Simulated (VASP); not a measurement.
# Re (R-3m) in VASP: notebook, part 2 of 2

VASP 6.6.1. Earlier steps stand in the parts before.

## (4) Single point, PBEsol (equal xx and yy strain of +3 %)

File INCAR:

```
SYSTEM = Re
  PREC = Accurate
  ENCUT = 520
  EDIFF = 1E-7
  ISMEAR = -1
  SIGMA = 0.05
  LREAL = .False.
  LASPH = .True.
  NELM = 80
  ALGO = Normal
  ISIF = 2
  LWAVE = .False.
  LCHARG = .True.
  GGA = PS
  LELF = .True.
  LVHAR = .True.
  NBANDS = 18
```

File KPOINTS:

```
Automatic mesh
0
Gamma
  15 15 15
  0 0 0
```

File POSCAR:

```
Re
1.0
    1.4254408470      0.8229786567      6.6986080885
   -1.4254408470      0.8229786567      6.6986080885
    0.0000000000     -1.6459573134      6.6986080885
Re
3
Direct
    0.0000000000      0.0000000000      0.0000000000
    0.2221738800      0.2221738800      0.2221738800
    0.7778261200      0.7778261200      0.7778261200
```

Potentials or basis: VASP PAW PBE potentials, release 64 (Re).

The run is started by

```
$ cat potpaw_PBE.64/Re/POTCAR > POTCAR
$ mpirun -np 1 vasp_std > vasp.out
```

OUTCAR:

```text
SYSTEM = Re
   PREC = Accurate
   ENCUT = 520
   EDIFF = 1E-7
   ISMEAR = -1
   LREAL = .False.
   LASPH = .True.
   NELM = 80
   ISIF = 2
   GGA = PS

 ion  position               nearest neighbor table
   1  0.000  0.000  0.000-   3 2.77   2 2.77   3 2.77   3 2.77   2 2.77   2 2.77
   2  0.222  0.222  0.222-   3 2.77   3 2.77   3 2.77   1 2.77   1 2.77   1 2.77
   3  0.778  0.778  0.778-   2 2.77   2 2.77   2 2.77   1 2.77   1 2.77   1 2.77

  LATTYP: Found a trigonal (rhomboedric) cell.
 ALAT       =     6.8978638578
 COS(alpha) =     0.9145918809

  Lattice vectors:

 A1 = (   1.4254408470,   0.8229786567,   6.6986080885)
 A2 = (  -1.4254408470,   0.8229786567,   6.6986080885)
 A3 = (   0.0000000000,  -1.6459573134,   6.6986080885)

Analysis of symmetry for initial positions (statically):
=====================================================================
 Subroutine PRICEL returns:
 Original cell was already a primitive cell.

 Routine SETGRP: Setting up the symmetry group for a
 trigonal (rhombohedral) supercell.

 Subroutine GETGRP returns: Found 12 space group operations
 (whereof 12 operations were pure point group operations)
[... 160 lines left out ...]
  ext. energy  EPLUGINS =         0.00000000
  ---------------------------------------------------
  free energy    TOTEN  =       -39.76273825 eV

  energy without entropy =      -39.74175738  energy(sigma->0) =      -39.75224781

 E-fermi :   6.9986     XC(G=0): -13.4595

 val. band max:        6.9970284357   @ k =  -0.3333   0.3333   0.0000
 cond. band min:       6.9999238728   @ k =  -0.2000  -0.3333   0.0667
 fundamental gap:      0.0028954371
 Fermi energy:         6.9985701811

 k-point     1 :       0.0000    0.0000    0.0000
  band No.  band energies     occupation
      1      -2.5154      2.00000
      2       0.5955      2.00000
      3       0.6593      2.00000
      4       5.0987      2.00000
      5       5.0987      2.00000
      6       5.4236      2.00000
[... 481 lines left out ...]
      5       3.9799      2.00000
      6       4.4744      2.00000
[... 10 lines left out ...]
     17      10.5581      0.00000
     18      11.4861      0.00000

 [... further k-points ...]
[... 5 lines left out ...]
  --------------------------------------------------------------------------------------
  -------------------------------------------------------------------------------------
  Total       -8.3899768     -8.3899768     -5.6421172      0.0000000      0.0000000      0.0000000
  in kB     -285.1003500   -285.1003500   -191.7251540      0.0000000      0.0000000      0.0000000
  external PRESSURE =    -253.9752847 kB  Pullay stress =       0.0000000 kB

 VOLUME and BASIS-vectors are now :
 -----------------------------------------------------------------------------
  energy-cutoff  :      520.00
  volume of cell :       47.15
      direct lattice vectors                 reciprocal lattice vectors
     1.425440847  0.822978657  6.698608089     0.350768677  0.202516390  0.049761582
    -1.425440847  0.822978657  6.698608089    -0.350768677  0.202516390  0.049761582
     0.000000000 -1.645957313  6.698608089     0.000000000 -0.405032780  0.049761582

 POSITION                                       TOTAL-FORCE (eV/Angst)
 -----------------------------------------------------------------------------------
      0.00000      0.00000      0.00000         0.000000     -0.000000     -0.000000
      0.00000      0.00000      4.46477         0.000000      0.000000      0.051166
      0.00000      0.00000     15.63106         0.000000     -0.000000     -0.051166
 -----------------------------------------------------------------------------------
    total drift:                                0.000000     -0.000000     -0.000000

  FREE ENERGIE OF THE ION-ELECTRON SYSTEM (eV)
  ---------------------------------------------------
  free  energy   TOTEN  =       -39.7627382476 eV

  energy  without entropy=      -39.7417573811  energy(sigma->0) =      -39.75224781
```

OSZICAR:

```text
N       E                     dE             d eps       ncg     rms          rms(c)
DAV:   1     0.671525747333E+02    0.67153E+02   -0.95742E+03 23864   0.137E+03
DAV:   2    -0.340224220937E+02   -0.10117E+03   -0.92481E+02 23070   0.391E+02
DAV:   3    -0.416500698682E+02   -0.76276E+01   -0.65509E+01 20286   0.210E+02
DAV:   4    -0.422280835760E+02   -0.57801E+00   -0.53668E+00 21030   0.388E+01
DAV:   5    -0.422538929659E+02   -0.25809E-01   -0.25354E-01 20820   0.695E+00    0.480E+01
DAV:   6    -0.403366265756E+02    0.19173E+01   -0.21859E+00 20872   0.352E+01    0.175E+01
DAV:   7    -0.399243195446E+02    0.41231E+00   -0.20374E+00 24536   0.316E+01    0.293E+00
DAV:   8    -0.397786484425E+02    0.14567E+00   -0.63053E-01 23766   0.163E+01    0.776E-01
DAV:   9    -0.397640012320E+02    0.14647E-01   -0.28756E-02 19806   0.167E+00    0.343E-01
DAV:  10    -0.397627663707E+02    0.12349E-02   -0.24926E-03 23422   0.100E+00    0.111E-01
DAV:  11    -0.397627742622E+02   -0.78915E-05   -0.72344E-05 21022   0.893E-02    0.813E-02
DAV:  12    -0.397627387368E+02    0.35525E-04   -0.66618E-05 19896   0.905E-02    0.782E-03
DAV:  13    -0.397627389395E+02   -0.20277E-06   -0.33038E-06 21264   0.298E-02    0.683E-03
DAV:  14    -0.397627384855E+02    0.45406E-06   -0.21734E-07  8964   0.151E-02    0.704E-03
DAV:  15    -0.397627382357E+02    0.24973E-06   -0.16655E-06 18272   0.953E-03    0.154E-03
DAV:  16    -0.397627382476E+02   -0.11818E-07   -0.54325E-08  7504   0.770E-03
   1 F= -.39762738E+02 E0= -.39752248E+02  d E =-.209809E-01
```

Wall time 25 min (1 thread of Intel Xeon 6975P-C (Granite Rapids), shared host); peak memory 0.56 GiB.

What came out:

* Free energy: -39.7627 eV
* Pressure: -25.4 GPa
* Largest force: 0.051 eV/Å
* Band gap on the k mesh: zero (an odd number of electrons rules out a gap without spin polarisation)

Forces on the atoms (eV/Å):
```
Re   0.000  0.000  0.000
Re   0.000  0.000  0.051
Re   0.000  0.000 -0.051
```

Caveat: the cell differs from its parent crystal (equal xx and yy strain of +3 %); the stress differs along the axes, from -29 to -19 GPa; the PAW data sets were made with another functional, which shifts forces and pressure a little; spin-orbit coupling is left out, which moves the levels of the heavy elements.

## (5) Summary

```csv
cell,gap on the mesh (eV),pressure (GPa),largest force (eV/Å)
"a = 6.879 Å, angles 22.7°, 3 atoms",none,9.9,0.10
"a = 6.890 Å, angles 23.4°, 3 atoms",none,-13.6,0.01
"a = 6.898 Å, angles 23.9°, 3 atoms",none,-25.4,0.05
```

Alike in all rows: task single point; level PBEsol; potentials or basis VASP PAW PBE potentials, release 64 (Re); no spin polarisation; k mesh 15 × 15 × 15; cutoff (eV) 520; smearing fermi-dirac 0.05 eV.

Caveats: the PAW data sets were made with another functional, which shifts forces and pressure a little; spin-orbit coupling is left out, which moves the levels of the heavy elements; the stress differs along the axes, from 3 to 14 GPa (at least some runs); the cell stands under tension (at least some runs); the stress differs along the axes, from -29 to -19 GPa (at least some runs).

Absolute energies hang on the potentials; compare differences alone.
